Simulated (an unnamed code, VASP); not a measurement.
**InP: VASP beside the unnamed code**

```
CELL_PARAMETERS angstrom
4.21421 0.00000 0.00000
0.00000 5.95979 0.00000
0.00000 0.00000 25.53552
ATOMIC_POSITIONS crystal
In 0.50000 0.50000 0.29371
In 0.00000 0.00000 0.37623
In 0.50000 0.50000 0.45874
In 0.00000 0.00000 0.54126
In 0.50000 0.50000 0.62377
In 0.00000 0.00000 0.70629
P 0.00000 0.25000 0.29371
P 0.50000 0.75000 0.37623
P 0.00000 0.25000 0.45874
P 0.50000 0.75000 0.54126
P 0.00000 0.25000 0.62377
P 0.50000 0.75000 0.70629
```

Alike in both runs: task relaxation of the atoms; functional PBE; k mesh 8 × 6 × 1; occupations gaussian, width 0.05 eV; no spin polarisation.

|  | VASP | unnamed code |
| --- | --- | --- |
| version | VASP 6.6.1 | unnamed code |
| potentials or method | VASP PAW PBE potentials, release 64 (In_d, P) | scalar-relativistic, plane waves, PAW |
| plane-wave cutoff (eV) | 520 | 420 |
| valence electrons in the cell | 108 | 108 |

|  | VASP | unnamed code | unnamed code less VASP |
| --- | --- | --- | --- |
| gap on the k mesh at the Fermi level, each at its own relaxed structure (eV) | 0.99 | 1.00 | +0.009 |

The unnamed code's warnings: xc potential rough in thin density.

How long it took:

|  | VASP | unnamed code |
| --- | --- | --- |
| wall time | not given | 72 s |
| run on | 8 cores (one MPI rank each) | 4 threads |
| processor | Intel Xeon 6975P-C (Granite Rapids) | Intel Xeon 6975P-C (Granite Rapids) |
| launch command | `mpirun -np 8 vasp_std > vasp.out` | `dft run input.yaml --threads 4 --pin off --max-ram 8192MiB --backend cpu --events-out ev --progress --plain --runs-dir out` |

Each time is that of a single run on a shared host, so it is rough. The unnamed code's time covers its whole relaxation, of 5 steps. The unnamed code was a development build. These times show the scale of the cost.
